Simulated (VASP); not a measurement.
# CuO (Cccm) in VASP: single point with PBE+D3(BJ)

Aim: the single point of CuO with PBE+D3(BJ).

Everything below comes from runs of VASP 6.6.1. Logs are shortened: lines on timing, memory, paths and dates and some standing lists are left out, and cuts for length are marked.

## Step 1: The cell of the first run

The typed cell holds 4 atoms: a = 2.911 Å, b = 2.911 Å, c = 5.144 Å, α = 90.00°, β = 90.00°, γ = 89.93°.

## Step 2: Single point, PBE+D3(BJ)

Input file INCAR:

```
PREC = Accurate ; ENCUT = 820
EDIFF = 1E-6 ; ISMEAR = 0
SIGMA = 0.1 ; LREAL = False
LASPH = True ; NELM = 120
ALGO = Normal ; ISIF = 2
LWAVE = False ; LCHARG = False
GGA = PE ; IVDW = 12
NBANDS = 33 ; GGA_COMPAT = False
```

Input file KPOINTS:

```
Automatic mesh
0
Gamma
  14 14 8
```

Input file POSCAR:

```
CuO
1.0
    2.0529228475     -2.0569810600      0.1639512126
    2.0529228475      2.0569810600      0.1639512126
   -0.4095744528      0.0000000000      5.1275962317
Cu O
2 2
Direct
   -0.0057500000      0.4942500000      0.0018500000
    0.4942500000     -0.0057500000      0.5018500000
    0.4942541293      0.4942458707      0.2518500000
    0.4942458707      0.4942541293      0.7518500000
```

Potentials or basis: VASP PAW PBE potentials, release 64 (Cu_sv_GW, O).

Run with:

```
> cat potpaw_PBE.64/Cu_sv_GW/POTCAR potpaw_PBE.64/O/POTCAR > POTCAR
> mpirun -np 1 vasp_std > vasp.out
```

OUTCAR:

```text
PREC = Accurate
   ENCUT = 820
   EDIFF = 1E-6
   ISMEAR = 0
   LREAL = False
   LASPH = True
   NELM = 120
   ISIF = 2
   GGA = PE
   IVDW = 12
 IVDW          = 12

 ion  position               nearest neighbor table
   1  0.994  0.494  0.002-   3 1.94   4 1.94   4 1.94   3 1.94
   2  0.494  0.994  0.502-   4 1.94   3 1.94   4 1.94   3 1.94
   3  0.494  0.494  0.252-   2 1.94   1 1.94   2 1.94   1 1.94
   4  0.494  0.494  0.752-   1 1.94   2 1.94   2 1.94   1 1.94

  LATTYP: Found a simple monoclinic cell.
 ALAT       =     2.9107633533
 B/A-ratio  =     1.7672092458
 C/A-ratio  =     1.4133619331
 COS(beta)  =    -0.7066809666

  Lattice vectors:

 A1 = (   2.0529228475,   2.0569810600,   0.1639512126)
 A2 = (  -0.4095744528,   0.0000000000,   5.1275962317)
 A3 = (   0.0000000000,  -4.1139621200,   0.0000000000)

Analysis of symmetry for initial positions (statically):
=====================================================================
 Subroutine PRICEL returns:
 Original cell was already a primitive cell.

 Routine SETGRP: Setting up the symmetry group for a
 simple monoclinic supercell.

 Subroutine GETGRP returns: Found  4 space group operations
 (whereof  1 operations were pure point group operations)
 out of a pool of  4 trial point group operations.

The static configuration has the point symmetry C_1 .
 The point group associated with its full space group is C_2h.

Analysis of symmetry for dynamics (positions and initial velocities):
=====================================================================
 Subroutine PRICEL returns:
 Original cell was already a primitive cell.

 Routine SETGRP: Setting up the symmetry group for a
 simple monoclinic supercell.

 Subroutine GETGRP returns: Found  4 space group operations
 (whereof  1 operations were pure point group operations)
 out of a pool of  4 trial point group operations.

The dynamic configuration has the point symmetry C_1 .
 The point group associated with its full space group is C_2h.

 Subroutine INISYM returns: Found  4 space group operations
 (whereof  1 operations are pure point group operations),
 and found     1 'primitive' translations

----------------------------------------------------------------------------------------

                                     Primitive cell
[... 91 lines left out ...]
   LSORBIT =      F    spin-orbit coupling
   LASPH  =      T    aspherical Exc in radial PAW
   ENCUT  =  820.0 eV  60.27 Ry    7.76 a.u.   6.80  6.80 12.01*2*pi/ulx,y,z
   NELM   =    120;   NELMIN=  2; NELMDL= -5     # of ELM steps
   EDIFF  = 0.1E-05   stopping-criterion for ELM
   LREAL  =      F    real-space projection
   EDIFFG = 0.1E-04   stopping-criterion for IOM
   NSW    =      0    number of steps for IOM
   IBRION =     -1    ionic relax: 0-MD 1-quasi-New 2-CG
   NFREE  =      0    steps in history (QN), initial steepest desc. (CG)
   ISIF   =      2    stress and relaxation
   ISYM   =      2    0-nonsym 1-usesym 2-fastsym
   POTIM  = 0.5000    time-step for ionic-motion
   TEBEG  =    0.0;   TEEND  =   0.0 temperature during run
   PSTRESS=    0.0 pullay stress
   NELECT =      50.0000    total number of electrons
   NUPDOWN=      -1.0000    fix difference up-down
   EMIN   =  10.00;   EMAX   =-10.00  energy-range for DOS
   EFERMI =   0.00;   METHOD = LEGACY
   ISMEAR =     0;   SIGMA  =   0.10  broadening in eV -4-tet -1-fermi 0-gaus
   EFERMI_NEDOS =   21; number of points for ismear=-14 and -15
   IALGO  =     38    algorithm
   IMIX   =      4    mixing-type and parameters
     AMIX     =   0.40;   BMIX     =  1.00
     AMIX_MAG =   1.60;   BMIX_MAG =  1.00
  volume/ion in A,a.u.               =      10.90        73.53
  Fermi-wavevector in a.u.,A,eV,Ry     =   1.713808  3.238627 39.962165  2.937136
  Thomas-Fermi vector in A             =   2.791483
   LORBIT       =      0    0 simple, 1 ext, 2 COOP (PROOUT), +10 PAW based schemes
   GGA     = PE    functional components
   LHFCALC =     F    Hartree Fock is set to
   AEXX    =    0.0000 exact exchange contribution
   IVDW    =    12    specifies the selected vdW correction
   LEPSILON=     F    determine dielectric tensor
   LRPA    =     F    only Hartree local field effects (RPA)
 non-spin polarized calculation
 Gauss-broadening in eV      SIGMA  =   0.10
  energy-cutoff  :      820.00
  volume of cell :       43.58
 maximum number of plane-waves:      2352
   NGX = 13   NGY = 13   NGZ = 25

 number of electron      50.0000007 magnetization

 Free energy of the ion-electron system (eV)
  ---------------------------------------------------
  ext. energy  EPLUGINS =         0.00000000
  ---------------------------------------------------
  free energy    TOTEN  =       -19.89497093 eV

  energy without entropy =      -19.88201474  energy(sigma->0) =      -19.88849284

 E-fermi :   5.1494     XC(G=0): -11.7595

 val. band max:        5.1453085483   @ k =  -0.0714  -0.4286  -0.1250
 cond. band min:       5.1497147314   @ k =   0.4286   0.3571   0.3750
 fundamental gap:      0.0044061830
 Fermi energy:         5.1494335258

 k-point     1 :       0.0000    0.0000    0.0000
  band No.  band energies     occupation
      1    -107.6586      2.00000
      2    -107.6580      2.00000
      3     -65.1478      2.00000
      4     -65.1478      2.00000
      5     -65.1148      2.00000
      6     -65.1090      2.00000
[... 853 lines left out ...]
     32      18.9511      0.00000
     33      19.4775      0.00000

 [... further k-points ...]

------------------------ aborting loop because EDIFF is reached ----------------------------------------

 Edisp (eV)   -1.05335

 E8    (eV) :    -0.4051

  FORCE on cell =-STRESS in cart. coord.  units (eV):
  Direction    XX          YY          ZZ          XY          YZ          ZX
  --------------------------------------------------------------------------------------
  -------------------------------------------------------------------------------------
  Total      -0.20930    -0.20600    -0.18928     0.00031     0.00002    -0.00161
  in kB      -7.69442    -7.57289    -6.95830     0.01136     0.00090    -0.05907
  external pressure =       -7.41 kB  Pullay stress =        0.00 kB

 VOLUME and BASIS-vectors are now :
 -----------------------------------------------------------------------------
  energy-cutoff  :      820.00
  volume of cell :       43.58
      direct lattice vectors                 reciprocal lattice vectors
     2.052922848 -2.056981060  0.163951213     0.242011363 -0.243074674  0.019331021
     2.052922848  2.056981060  0.163951213     0.242011363  0.243074674  0.019331021
    -0.409574453  0.000000000  5.127596232    -0.015476280  0.000000000  0.193786965

 POSITION                                       TOTAL-FORCE (eV/Angst)
 -----------------------------------------------------------------------------------
      3.05502     -1.02849      0.25353        -0.000000     -0.000000      0.000000
      2.85023      1.02849      2.81733        -0.000000     -0.000000      0.000000
      1.92616     -0.00002      1.45345        -0.000034     -0.000000      0.000423
      1.72138      0.00002      4.01725         0.000034      0.000000     -0.000423
 -----------------------------------------------------------------------------------
    total drift:                               -0.000283     -0.000000     -0.000421

  FREE ENERGIE OF THE ION-ELECTRON SYSTEM (eV)
  ---------------------------------------------------
  free  energy   TOTEN  =       -20.9483181784 eV

  energy  without entropy=      -20.9353619835  energy(sigma->0) =      -20.94184008
```

It took 14 min on 1 thread of Intel Xeon 6975P-C (Granite Rapids), shared host; peak memory 1.3 GiB.

Results:

```
Free energy                : -20.9483 eV
Pressure                   : -0.7 GPa
Band gap on the k mesh     : zero (bands 25 and 26 overlap by 1.16 eV)
Dispersion energy per atom : -0.263 eV
```

Levels at points of the mesh, in eV from the Fermi level:
```csv
k point,band 22,band 23,band 24,band 25,band 26,band 27,band 28,band 29
"(0.00, 0.00, 0.00)",-2.43,-2.34,-1.99,0.66,0.66,1.40,6.06,7.28
"(0.50, 0.00, 0.00)",-1.96,-1.61,-1.55,0.20,0.45,3.55,5.88,6.48
"(0.00, 0.50, 0.00)",-1.96,-1.61,-1.55,0.20,0.45,3.55,5.88,6.48
"(0.50, 0.50, 0.00)",-2.39,-1.61,-1.23,-1.23,1.13,2.03,7.09,9.85
"(0.00, 0.00, 0.50)",-2.36,-1.60,-1.60,0.09,0.09,3.47,3.47,11.58
"(0.50, 0.00, 0.50)",-2.41,-2.08,-1.86,-0.16,0.67,4.21,5.87,8.27
"(0.00, 0.50, 0.50)",-2.41,-2.08,-1.86,-0.16,0.67,4.21,5.87,8.27
"(0.50, 0.50, 0.50)",-1.99,-1.45,-1.45,-0.50,-0.50,3.91,3.91,10.56
```

Caveat: semilocal functionals often make such compounds metallic where correlation or magnetic order opens a gap, which also shifts bond lengths.
